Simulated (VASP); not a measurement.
# InP (P6_3mc) in VASP: phonons with r2SCAN+D4

Aim: the phonons of InP with r2SCAN+D4.

All numbers are computed with VASP 6.6.1; they aren't measurements. Logs are shortened: lines on timing, memory, paths and dates and some standing lists are left out, and cuts for length are marked.

### 1 The cell of the first run

The structure is hexagonal, space group P6_3mc (No. 186). The conventional cell has a = 4.168 Å, b = 4.168 Å, c = 6.840 Å, α = 90.00°, β = 90.00°, γ = 120.00°. Within 3.4 Å of In (site symmetry 3m) lie 4 P at 2.55 to 2.56 Å. P (site symmetry 3m) has 4 In at 2.55 to 2.56 Å within 3.4 Å.

### 2 Phonons, r2SCAN+D4

INCAR reads:

```
  PREC = Accurate
  ENCUT = 520
  EDIFF = 1E-8
  ISMEAR = 0
  SIGMA = 0.01
  LREAL = F
  LASPH = T
  NELM = 100
  ALGO = Normal
  ISIF = 2
  LWAVE = F
  LCHARG = F
  METAGGA = R2SCAN
  LMIXTAU = T
  IVDW = 13
  VDW_S6 = 1.0
  VDW_S8 = 0.6018749
  VDW_A1 = 0.51559235
  VDW_A2 = 5.77342911
  NBANDS = 26
  IBRION = 6
  NFREE = 2
  POTIM = 0.015
  NSW = 1
```

KPOINTS reads:

```
regular mesh
0
Gamma
  5 5 3
```

POSCAR reads:

```
InP
1.0
    4.1681106500      0.0000000000      0.0000000000
   -2.0840553300      3.6096897100      0.0000000000
    0.0000000000      0.0000000000      6.8399900700
In P
2 2
Direct
    0.6666666700      0.3333333300      0.5001962500
    0.3333333300      0.6666666700      0.0001962500
    0.6666666700      0.3333333300      0.8748047500
    0.3333333300      0.6666666700      0.3748047500
```

Potentials or basis: VASP PAW PBE potentials, release 64 (In_d, P).

Run with:

```console
$ cat potpaw_PBE.64/In_d/POTCAR potpaw_PBE.64/P/POTCAR > POTCAR
$ mpirun -np 1 vasp_std > vasp.out
```

OUTCAR:

```text
PREC = Accurate
   ENCUT = 520
   EDIFF = 1E-8
   ISMEAR = 0
   LREAL = F
   LASPH = T
   NELM = 100
   ISIF = 2
   METAGGA = R2SCAN
   IVDW = 13
   IBRION = 6
   NFREE = 2
   POTIM = 0.015
   NSW = 1

 ion  position               nearest neighbor table
   1  0.667  0.333  0.500-   4 2.55   4 2.55   4 2.55   3 2.56
   2  0.333  0.667  0.000-   3 2.55   3 2.55   3 2.55   4 2.56
   3  0.667  0.333  0.875-   2 2.55   2 2.55   2 2.55   1 2.56
   4  0.333  0.667  0.375-   1 2.55   1 2.55   1 2.55   2 2.56

  LATTYP: Found a hexagonal cell.
 ALAT       =     4.1681106500
 C/A-ratio  =     1.6410289084

  Lattice vectors:

 A1 = (   4.1681106500,   0.0000000000,   0.0000000000)
 A2 = (  -2.0840553300,   3.6096897100,   0.0000000000)
 A3 = (   0.0000000000,   0.0000000000,   6.8399900700)

Analysis of symmetry for initial positions (statically):
=====================================================================
 Subroutine PRICEL returns:
 Original cell was already a primitive cell.

 Routine SETGRP: Setting up the symmetry group for a
 hexagonal supercell.

 Subroutine GETGRP returns: Found 12 space group operations
 (whereof  6 operations were pure point group operations)
 out of a pool of 24 trial point group operations.

The static configuration has the point symmetry C_3v.
 The point group associated with its full space group is C_6v.

Analysis of symmetry for dynamics (positions and initial velocities):
=====================================================================
 Subroutine PRICEL returns:
 Original cell was already a primitive cell.

 Routine SETGRP: Setting up the symmetry group for a
 hexagonal supercell.

 Subroutine GETGRP returns: Found 12 space group operations
 (whereof  6 operations were pure point group operations)
 out of a pool of 24 trial point group operations.

The dynamic configuration has the point symmetry C_3v.
 The point group associated with its full space group is C_6v.

 Subroutine INISYM returns: Found 12 space group operations
 (whereof  6 operations are pure point group operations),
 and found     1 'primitive' translations

----------------------------------------------------------------------------------------

                                     Primitive cell

  volume of cell :     102.9117
[... 110 lines left out ...]
 non-spin polarized calculation
 Gauss-broadening in eV      SIGMA  =   0.01
  energy-cutoff  :      520.00
  volume of cell :      102.91
 maximum number of plane-waves:      2804
 NGX is ok and might be reduce to    32
   NGX = 15   NGY = 15   NGZ = 25

--------------------------------------- Ionic step        1  -------------------------------------------

 number of electron      36.0000001 magnetization

 Free energy of the ion-electron system (eV)
  ---------------------------------------------------
  ext. energy  EPLUGINS =         0.00000000
  ---------------------------------------------------
  free energy    TOTEN  =       -64.54205932 eV

  energy without entropy =      -64.54205932  energy(sigma->0) =      -64.54205932

------------------------ aborting loop because EDIFF is reached ----------------------------------------

  DFT-D4 for vdW energy calculation

  Edisp (eV):   -0.46689
[... 327 lines left out ...]
--------------------------------------- Ionic step        9  -------------------------------------------

 number of electron      36.0000001 magnetization

 Free energy of the ion-electron system (eV)
  ---------------------------------------------------
  ext. energy  EPLUGINS =         0.00000000
  ---------------------------------------------------
  free energy    TOTEN  =       -64.54102079 eV

  energy without entropy =      -64.54102079  energy(sigma->0) =      -64.54102079

 E-fermi :   4.8780     XC(G=0):  -9.7691

 val. band max:        4.8341447549   @ k =   0.0000   0.0000   0.0000
 cond. band min:       5.9325570496   @ k =   0.0000   0.0000   0.0000
 fundamental gap:      1.0984122948
 Fermi energy:         4.8780323490

 k-point     1 :       0.0000    0.0000    0.0000
  band No.  band energies     occupation
      1      -9.9709      2.00000
      2      -9.8453      2.00000
      3      -9.8360      2.00000
      4      -9.8360      2.00000
      5      -9.8098      2.00000
      6      -9.8098      2.00000
[... 372 lines left out ...]
  FREE ENERGIE OF THE ION-ELECTRON SYSTEM (eV)
  ---------------------------------------------------
  free  energy   TOTEN  =       -65.0079020153 eV

  energy  without entropy=      -65.0079020153  energy(sigma->0) =      -65.00790202

 INTERNAL STRAIN TENSORS FROM DISPLACED ATOMS
 ============================================

 INTERNAL STRAIN TENSOR FOR ION    1 for displacements in x,y,z  (eV/Angst):
          X           Y           Z          XY          YZ          ZX
  --------------------------------------------------------------------------------
  x    -0.00000     0.00000    -0.00000     6.19914     0.00000    -4.86019
  y     6.19914    -6.19914     0.00000     0.00000    -4.86019     0.00000
  z    -4.55246    -4.55246     8.40473     0.00000    -0.00000     0.00000

 INTERNAL STRAIN TENSOR FOR ION    4 for displacements in x,y,z  (eV/Angst):
          X           Y           Z          XY          YZ          ZX
  --------------------------------------------------------------------------------
  x     0.00000    -0.00000     0.00000    -7.54787    -0.00000     4.85364
  y    -7.54787     7.54787     0.00000    -0.00000     4.85363    -0.00000
  z     4.55806     4.55806    -8.37548    -0.00000     0.00000     0.00000

 Eigenvectors and eigenvalues of the dynamical matrix
 ----------------------------------------------------

   1 f  =    9.934530 THz    62.420495 2PiTHz  331.380262 cm-1    41.085898 meV
             X         Y         Z           dx          dy          dz
      2.084055  1.203230  3.421337     0.000000    0.000000    0.084222
     -0.000000  2.406460  0.001342     0.000000    0.000000   -0.084222
      2.084055  1.203230  5.983656    -0.000000   -0.000000   -0.702073
     -0.000000  2.406460  2.563661    -0.000000   -0.000000    0.702073
[... 71 lines left out ...]
  12 f/i=    0.002001 THz     0.012574 2PiTHz    0.066752 cm-1     0.008276 meV
             X         Y         Z           dx          dy          dz
      2.084055  1.203230  3.421337    -0.000000   -0.000000   -0.627441
     -0.000000  2.406460  0.001342    -0.000000   -0.000000   -0.627441
      2.084055  1.203230  5.983656    -0.000000   -0.000000   -0.326065
     -0.000000  2.406460  2.563661    -0.000000   -0.000000   -0.326065

 ELASTIC MODULI CONTR FROM IONIC RELAXATION (kBar)
 Direction    XX          YY          ZZ          XY          YZ          ZX
 --------------------------------------------------------------------------------
 XX        -297.4842    129.8849    154.3465      0.0000     -0.0000     -0.0000
 YY         129.8849   -297.4842    154.3465      0.0000      0.0000      0.0000
 ZZ         154.3465    154.3465   -284.2832     -0.0000     -0.0000     -0.0000
 XY           0.0000      0.0000     -0.0000   -213.6845      0.0000     -0.0000
 YZ           0.0000     -0.0000     -0.0000      0.0000    -91.9574      0.0000
 ZX           0.0000     -0.0000     -0.0000      0.0000      0.0000    -91.9577
 --------------------------------------------------------------------------------
```

OSZICAR:

```text
N       E                     dE             d eps       ncg     rms          rms(c)
DAV:   1     0.257700490968E+03    0.25770E+03   -0.17248E+04   520   0.162E+03
DAV:   2    -0.398055404688E+02   -0.29751E+03   -0.28829E+03   520   0.393E+02
DAV:   3    -0.704761691179E+02   -0.30671E+02   -0.30329E+02   648   0.141E+02
[... 176 lines left out ...]
DAV:   7    -0.645410195479E+02   -0.27194E-04   -0.16441E-05   636   0.255E-02    0.503E-03
DAV:   8    -0.645410200773E+02   -0.52933E-06   -0.17310E-06   826   0.102E-02    0.498E-03
DAV:   9    -0.645410207712E+02   -0.69397E-06   -0.46388E-07   716   0.504E-03    0.345E-03
DAV:  10    -0.645410207897E+02   -0.18495E-07   -0.96805E-08   824   0.235E-03    0.421E-03
DAV:  11    -0.645410207937E+02   -0.39454E-08   -0.35689E-09   360   0.567E-04
   9 F= -.65007902E+02 E0= -.65007902E+02  d E =-.648850E-12
```

Wall time 24 min (1 thread of AMD EPYC 9R45 (Zen 5), shared host); peak memory 0.33 GiB.

Results:

| Property | Result |
| --- | --- |
| Highest phonon frequency at Γ, LO-TO splitting left out | 331 cm⁻¹ |
| Dispersion energy per atom | -0.117 eV |

Phonon frequencies in cm⁻¹ (negative: imaginary):
```tsv
q point	frequencies
(0.000, 0.000, 0.000)	0 0 0 54 54 164 293 297 297 298 298 331
```

Caveat: spin-orbit coupling is left out, which moves the levels of the heavy elements.
